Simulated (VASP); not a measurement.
# CdSe (P6_3mc) in VASP: further runs

CdSe is run at these levels: PBE, PBEsol; tasks: dielectric tensor, vibrations by perturbation theory.

All numbers are computed with VASP 6.6.1; they aren't measurements. Logs are shortened: lines on timing, memory, paths and dates and some standing lists are left out, and cuts for length are marked.

**1. The cell of the first run**

It takes space group P6_3mc (No. 186, hexagonal). The conventional cell has a = 4.341 Å, b = 4.341 Å, c = 7.077 Å, α = 90.00°, β = 90.00°, γ = 120.00°. Cd (site symmetry 3m) has 4 Se at 2.66 Å within 3.5 Å. Se (site symmetry 3m) has 4 Cd at 2.66 Å within 3.5 Å.

**2. Dielectric tensor, PBE**

The input, INCAR:

```
SYSTEM = CdSe
  ALGO = Normal
  EDIFF = 1E-8
  ENCUT = 400
  GGA = PE
  GGA_COMPAT = .False.
  ISIF = 2
  ISMEAR = 0
  LASPH = .True.
  LCHARG = .False.
  LEPSILON = .True.
  LREAL = .False.
  LWAVE = .False.
  NELM = 120
  PREC = Accurate
  SIGMA = 0.01
```

The input, KPOINTS:

```
k-points
0
Gamma
  6 6 4
  0 0 0
```

The input, POSCAR:

```
CdSe
1.0
    4.3407184391      0.0000000000      0.0000000000
   -2.1703592196      3.7591724389      0.0000000000
    0.0000000000      0.0000000000      7.0766648648
Cd Se
2 2
Direct
    0.3333333333      0.6666666667      0.0045236757
    0.6666666667      0.3333333333      0.5045236757
    0.3333333333      0.6666666667      0.3804763243
    0.6666666667      0.3333333333      0.8804763243
```

Potentials or basis: VASP PAW PBE potentials, release 64 (Cd, Se).

Run with:

```console
cat potpaw_PBE.64/Cd/POTCAR potpaw_PBE.64/Se/POTCAR > POTCAR
mpirun -np 1 vasp_std > vasp.out
```

OUTCAR:

```text
SYSTEM = CdSe
   EDIFF = 1E-8
   ENCUT = 400
   GGA = PE
   ISIF = 2
   ISMEAR = 0
   LASPH = .True.
   LEPSILON = .True.
   LREAL = .False.
   NELM = 120
   PREC = Accurate

 ion  position               nearest neighbor table
   1  0.333  0.667  0.005-   4 2.66   4 2.66   4 2.66   3 2.66
   2  0.667  0.333  0.505-   3 2.66   3 2.66   3 2.66   4 2.66
   3  0.333  0.667  0.380-   2 2.66   2 2.66   2 2.66   1 2.66
   4  0.667  0.333  0.880-   1 2.66   1 2.66   1 2.66   2 2.66

  LATTYP: Found a hexagonal cell.
 ALAT       =     4.3407184391
 C/A-ratio  =     1.6302980633

  Lattice vectors:

 A1 = (   4.3407184391,   0.0000000000,   0.0000000000)
 A2 = (  -2.1703592196,   3.7591724389,   0.0000000000)
 A3 = (   0.0000000000,   0.0000000000,   7.0766648648)

Analysis of symmetry for initial positions (statically):
=====================================================================
 Subroutine PRICEL returns:
 Original cell was already a primitive cell.

 Routine SETGRP: Setting up the symmetry group for a
 hexagonal supercell.

 Subroutine GETGRP returns: Found 12 space group operations
 (whereof  6 operations were pure point group operations)
 out of a pool of 24 trial point group operations.

The static configuration has the point symmetry C_3v.
 The point group associated with its full space group is C_6v.

Analysis of symmetry for dynamics (positions and initial velocities):
=====================================================================
 Subroutine PRICEL returns:
 Original cell was already a primitive cell.

 Routine SETGRP: Setting up the symmetry group for a
 hexagonal supercell.

 Subroutine GETGRP returns: Found 12 space group operations
 (whereof  6 operations were pure point group operations)
 out of a pool of 24 trial point group operations.

The dynamic configuration has the point symmetry C_3v.
 The point group associated with its full space group is C_6v.

 Subroutine INISYM returns: Found 12 space group operations
 (whereof  6 operations are pure point group operations),
 and found     1 'primitive' translations

----------------------------------------------------------------------------------------

                                     Primitive cell

  volume of cell :     115.4735

  direct lattice vectors                    reciprocal lattice vectors
     4.340718439  0.000000000  0.000000000     0.230376610  0.133007998  0.000000000
    -2.170359220  3.759172439  0.000000000     0.000000000  0.266015996  0.000000000
     0.000000000  0.000000000  7.076664865     0.000000000  0.000000000  0.141309504

  length of vectors
     4.340718439  4.340718439  7.076664865     0.266015996  0.266015996  0.141309504

  position of ions in fractional coordinates (direct lattice)
     0.333333333  0.666666667  0.004523676
     0.666666667  0.333333333  0.504523676
     0.333333333  0.666666667  0.380476324
     0.666666667  0.333333333  0.880476324

  ion indices of the primitive-cell ions
   primitive index   ion index
                 1           1
                 2           2
                 3           3
                 4           4

----------------------------------------------------------------------------------------

 KPOINTS: k-points

Automatic generation of k-mesh.
 Grid dimensions read from file:
 generate k-points for:    6    6    4

 Generating k-lattice:

  Cartesian coordinates                     Fractional coordinates (reciprocal lattice)
     0.038396102  0.022168000  0.000000000     0.166666667 -0.000000000  0.000000000
[... 79 lines left out ...]
   LORBIT       =      0    0 simple, 1 ext, 2 COOP (PROOUT), +10 PAW based schemes
   GGA     = PE    functional components
   LHFCALC =     F    Hartree Fock is set to
   AEXX    =    0.0000 exact exchange contribution
   IVDW    =     0    specifies the selected vdW correction
   LEPSILON=     T    determine dielectric tensor
   LRPA    =     F    only Hartree local field effects (RPA)
 non-spin polarized calculation
 Gauss-broadening in eV      SIGMA  =   0.01
  energy-cutoff  :      400.00
  volume of cell :      115.47
 maximum number of plane-waves:      2121
   NGX = 15   NGY = 15   NGZ = 23

--------------------------------------- Ionic step        1  -------------------------------------------

 number of electron      36.0000002 magnetization

 E-fermi :   0.8002     XC(G=0):  -8.7612

 val. band max:        0.7445244188   @ k =   0.0000   0.0000   0.0000
 cond. band min:       1.3520844678   @ k =   0.0000   0.0000   0.0000
 fundamental gap:      0.6075600490
 Fermi energy:         0.8002171956

 k-point     1 :       0.0000    0.0000    0.0000
  band No.  band energies     occupation
      1     -11.7128      2.00000
      2     -11.3574      2.00000
      3      -7.0985      2.00000
      4      -7.0924      2.00000
      5      -7.0924      2.00000
      6      -7.0295      2.00000
[... 514 lines left out ...]
     21       6.5601      0.00000
     22       6.5601      0.00000

  FORCE on cell =-STRESS in cart. coord.  units (eV):
  Direction    XX          YY          ZZ          XY          YZ          ZX
  --------------------------------------------------------------------------------------
  -------------------------------------------------------------------------------------
  Total        0.9742401      0.9742401      1.0022397     -0.0000000     -0.0000000      0.0000000
  in kB       13.5174282     13.5174282     13.9059183     -0.0000000     -0.0000000      0.0000000
  external PRESSURE =      13.6469249 kB  Pullay stress =       0.0000000 kB

 VOLUME and BASIS-vectors are now :
 -----------------------------------------------------------------------------
  energy-cutoff  :      400.00
  volume of cell :      115.47
      direct lattice vectors                 reciprocal lattice vectors
     4.340718439  0.000000000  0.000000000     0.230376610  0.133007998  0.000000000
    -2.170359220  3.759172439  0.000000000     0.000000000  0.266015996  0.000000000
     0.000000000  0.000000000  7.076664865     0.000000000  0.000000000  0.141309504

 POSITION                                       TOTAL-FORCE (eV/Angst)
 -----------------------------------------------------------------------------------
     -0.00000      2.50611      0.03201         0.000000      0.000000      0.002478
      2.17036      1.25306      3.57034        -0.000000     -0.000000      0.002478
     -0.00000      2.50611      2.69250         0.000000      0.000000     -0.002478
      2.17036      1.25306      6.23084        -0.000000      0.000000     -0.002478
 -----------------------------------------------------------------------------------
    total drift:                               -0.000000     -0.000000     -0.000201

  FREE ENERGIE OF THE ION-ELECTRON SYSTEM (eV)
  ---------------------------------------------------
  free  energy   TOTEN  =       -10.9638988363 eV

  energy  without entropy=      -10.9638988363  energy(sigma->0) =      -10.96389884

 HEAD OF MICROSCOPIC STATIC DIELECTRIC TENSOR (INDEPENDENT PARTICLE, excluding Hartree and local field effects)
 ------------------------------------------------------
          14.212609    -0.000000     0.000000
          -0.000000    14.212609     0.000000
           0.000000     0.000000    13.266001
 ------------------------------------------------------

 Free energy of the ion-electron system (eV)
  ---------------------------------------------------
  ---------------------------------------------------
  free energy    TOTEN  =        -4.34899700 eV

  energy without entropy =       -4.34899700

------------------------ aborting loop because EDIFF is reached ----------------------------------------

--------------------------------------- Ionic step        2  -------------------------------------------

------------------------ aborting loop because EDIFF is reached ----------------------------------------

--------------------------------------- Ionic step        3  -------------------------------------------

 Free energy of the ion-electron system (eV)
  ---------------------------------------------------
  ---------------------------------------------------
  free energy    TOTEN  =        -4.04097705 eV

  energy without entropy =       -4.04097705

------------------------ aborting loop because EDIFF is reached ----------------------------------------

 PIEZOELECTRIC TENSOR FIELD DIRECTION 3  (e Angst)
 -----------------------------------------------------------------------------
     2.85934 -0.00000  0.00000           ( -0.03721  0.00000  0.00000)
    -0.00000  2.85934  0.00000           (  0.00000 -0.03721  0.00000)
    -0.00000  0.00000 -5.94033           (  0.00000  0.00000  0.08011)

 PIEZOELECTRIC TENSOR FIELD DIRECTION 3  (C/m^2)
 -----------------------------------------------------------------------------
     0.39673 -0.00000  0.00000
    -0.00000  0.39673  0.00000
    -0.00000  0.00000 -0.82421

 MACROSCOPIC STATIC DIELECTRIC TENSOR (including local field effects in DFT)
 ------------------------------------------------------
          13.924737    -0.000000     0.000000
          -0.000000    13.924737    -0.000000
           0.000000     0.000000    12.997829
 ------------------------------------------------------

 PIEZOELECTRIC TENSOR (including local field effects)  for field in x, y, z        (e  Angst)
          XX          YY          ZZ          XY          YZ          ZX
  --------------------------------------------------------------------------------
  x     0.00000     0.00000     0.00000    -0.00000    -0.00000     3.09585
  y     0.00000     0.00000    -0.00000     0.00000     3.09585    -0.00000
  z     2.85934     2.85934    -5.94033    -0.00000     0.00000     0.00000

 PIEZOELECTRIC TENSOR (including local field effects)  for field in x, y, z        (C/m^2)
          XX          YY          ZZ          XY          YZ          ZX
  --------------------------------------------------------------------------------
  x     0.00000     0.00000     0.00000    -0.00000    -0.00000     0.42954
  y     0.00000     0.00000    -0.00000     0.00000     0.42954    -0.00000
  z     0.39673     0.39673    -0.82421    -0.00000     0.00000     0.00000

 BORN EFFECTIVE CHARGES (including local field effects) (in |e|, cummulative output)
 ---------------------------------------------------------------------------------
 ion    1
    1     2.37912    -0.00000     0.00000
    2    -0.00000     2.37912     0.00000
    3    -0.00000    -0.00000     2.45461
 ion    2
    1     2.37912    -0.00000    -0.00000
    2    -0.00000     2.37912     0.00000
    3     0.00000     0.00000     2.45461
 ion    3
    1    -2.37912     0.00000     0.00000
    2     0.00000    -2.37912     0.00000
    3     0.00000    -0.00000    -2.45461
 ion    4
    1    -2.37912     0.00000     0.00000
    2     0.00000    -2.37912    -0.00000
    3    -0.00000     0.00000    -2.45461
```

It took 7.9 min on 1 thread of Oxide Virtual Turin-like, shared host; peak memory 0.32 GiB.

Results:

```yaml
Band_gap_on_the_k_mesh: 0.61 eV
Electronic_dielectric_tensor_diagonal: 13.92, 13.92, 13.00
Born_charges_mean_of_the_diagonal: Cd +2.40; Se -2.40 e
```

Electronic dielectric tensor:
```
13.92  0.00  0.00
 0.00 13.92  0.00
 0.00  0.00 13.00
```

Born effective charge tensors (e):
atom 1, Cd
```
2.38 0.00 0.00
0.00 2.38 0.00
0.00 0.00 2.45
```
atom 2, Cd
```
2.38 0.00 0.00
0.00 2.38 0.00
0.00 0.00 2.45
```
atom 3, Se
```
-2.38  0.00  0.00
 0.00 -2.38  0.00
 0.00  0.00 -2.45
```
atom 4, Se
```
-2.38  0.00  0.00
 0.00 -2.38  0.00
 0.00  0.00 -2.45
```

Caveat: the gap is small at this level, which inflates the dielectric constant; semilocal functionals underestimate gaps, and a narrow one can read as zero. PBE gaps usually lie below the measured ones, often by a third to a half.

(Continued in part 2 of 2.)
